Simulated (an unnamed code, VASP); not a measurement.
**Ga: VASP beside the unnamed code**

```
Ga
1.0
     2.26150   -3.83050    0.00000
     2.26150    3.83050    0.00000
     0.00000    0.00000    4.52400
Ga
4
Direct
  0.84510 0.15490 0.08100
  0.65490 0.34510 0.58100
  0.15490 0.84510 0.91900
  0.34510 0.65490 0.41900
```

Alike in both runs: task relaxation of cell and atoms; functional LDA; k mesh 10 × 10 × 10; occupations gaussian, width 0.1 eV; no spin polarisation.

|  | VASP | unnamed code |
| --- | --- | --- |
| version | VASP 6.6.1 | unnamed code |
| potentials or method | VASP PAW LDA potentials, release 64 (Ga_d) | scalar-relativistic, plane waves, PAW |
| plane-wave cutoff (eV) | 500 | 420 |
| valence electrons in the cell | 52 | 52 |

|  | VASP | unnamed code | unnamed code less VASP |
| --- | --- | --- | --- |
| gap on the k mesh at the Fermi level, each at its own relaxed structure (eV) | none | none | - |
| relaxed volume (Å³/atom) | 18.42 | 18.37 | -0.052 |
| relaxed length of the cell vector where the two differ most in proportion (Å) | 4.356 | 4.351 | -0.0043 |

LDA's correlation is that of Perdew and Zunger in VASP and of Perdew and Wang (1992) in the unnamed code. A gap of «none» marks a metal or a gap that the smearing closes.

Cost of the runs:

|  | VASP | unnamed code |
| --- | --- | --- |
| wall time | not given | 45 s |
| run on | 1 core | 4 threads |
| processor | AMD EPYC 9R45 (Zen 5) | AMD EPYC 7R43 (Zen 3) |
| launch command | `mpirun -np 1 vasp_std > vasp.out` | `dft run input.yaml --threads 4 --pin off --max-ram 10240MiB --backend cpu --events-out ev --progress --plain --runs-dir out` |

Each time is that of a single run on a shared host, so it is rough. The unnamed code's time covers its whole relaxation, of 7 steps. The unnamed code was a development build. These times show the scale of the cost.
